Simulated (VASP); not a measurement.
Runs of VASP 6.6.1 on MnO. The structure is that of space group R-3m (No. 166), or close to it. The cells are those of the table. 

| task | cell | cutoff (eV) | gap on the mesh (eV) | pressure (GPa) |
| --- | --- | --- | --- | --- |
| relaxation of shape and atoms at fixed volume | relaxed from a = 2.688 Å, angles 69.7°, 2 atoms | 600 | none | 5.9 |
| single point | a = 2.663 Å, angles 70.2°, 2 atoms | 520 | none | 12.2 |
| single point | a = 2.749 Å, angles 69.2°, 2 atoms | 520 | none | -8.1 |
| relaxation of shape and atoms at fixed volume | relaxed from a = 2.667 Å, angles 69.9°, 2 atoms | 600 | none | 11.9 |
| single point | a = 2.685 Å, angles 69.9°, 2 atoms | 520 | none | (a) |
| relaxation of shape and atoms at fixed volume | relaxed from a = 2.724 Å, angles 69.7°, 2 atoms | 600 | none | -4.0 |
| single point | a = 2.728 Å, angles 69.5°, 2 atoms | 520 | none | -3.9 |

Alike in all rows: level PBE; potentials or basis VASP PAW PBE potentials, release 64 (Mn_pv, O); no spin polarisation; k mesh 14 × 14 × 14; smearing gaussian 0.05 eV.

Problem. Fill in the values left out.

Solution. (a) 6.3.

Caveats: an odd number of electrons without spin polarisation forces a metal; a magnetic or distorted state may lie lower; the run has no spin polarisation; semilocal functionals often make such compounds metallic where correlation or magnetic order opens a gap, which also shifts bond lengths; the cell stands under pressure (at least some runs); the cell stands under tension (at least some runs).

A gap of «none» marks levels without a gap at the run's occupations.

Wall time of the runs with 2 atoms in the input: PBE single point (3 runs), 45 to 52 s each; PBE cell relaxation (3 runs), 72 to 75 s each. They ran on one MPI rank of Intel Xeon Platinum 8259CL (Skylake/Cascade Lake). Launch command: `mpirun -np 1 vasp_std > vasp.out`. Each time covers all that its run computed. The hosts were shared, so the times are rough.
